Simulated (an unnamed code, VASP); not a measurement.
# One calculation of Be2H, two programs

```
Be H
1.0
     3.54374    0.03439   -0.01707
     1.37531    3.39413    0.01358
     1.46024    0.88313    3.50002
Be H
4 2
Direct
  0.48151 0.83694 0.79916
  0.18696 0.71165 0.43613
  0.51849 0.16306 0.20084
  0.81304 0.28835 0.56387
  0.15037 0.57678 0.13926
  0.84963 0.42322 0.86074
```

Alike in both runs: functional PBE; k mesh 12 × 12 × 12; occupations gaussian, width 0.1 eV; no spin polarisation.

The unnamed code relaxed the structure, and its values are those at the end. VASP's run is a single point on that final structure, the one shown.

```csv
,VASP,unnamed code
version,VASP 6.6.1,unnamed code
potentials or method,"VASP PAW PBE potentials, release 64 (Be, H)","scalar-relativistic, plane waves, PAW"
plane-wave cutoff (eV),520,420
valence electrons in the cell,10,10
```

|  | VASP | unnamed code | unnamed code less VASP |
| --- | --- | --- | --- |
| gap on the k mesh at the Fermi level (eV) | none | none | - |
| pressure (GPa) | 0.0 | 0.0 | -0.04 |
| rms of the force components (eV/Å) | 0.004 | 0.001 | -0.0038 |

A gap of «none» marks a metal or a gap that the smearing closes.

Cost of the runs:

- unnamed code: 177 s of wall time on 1 thread of an Arm Neoverse V2, started by `dft run input.yaml --threads 1 --pin off --max-ram 2560MiB --backend cpu --events-out ev --progress --plain --runs-dir out`.

Each run was timed once on a host shared with other jobs, which can slow it. The unnamed code's time covers its whole relaxation, of 9 steps. The unnamed code was a development build.
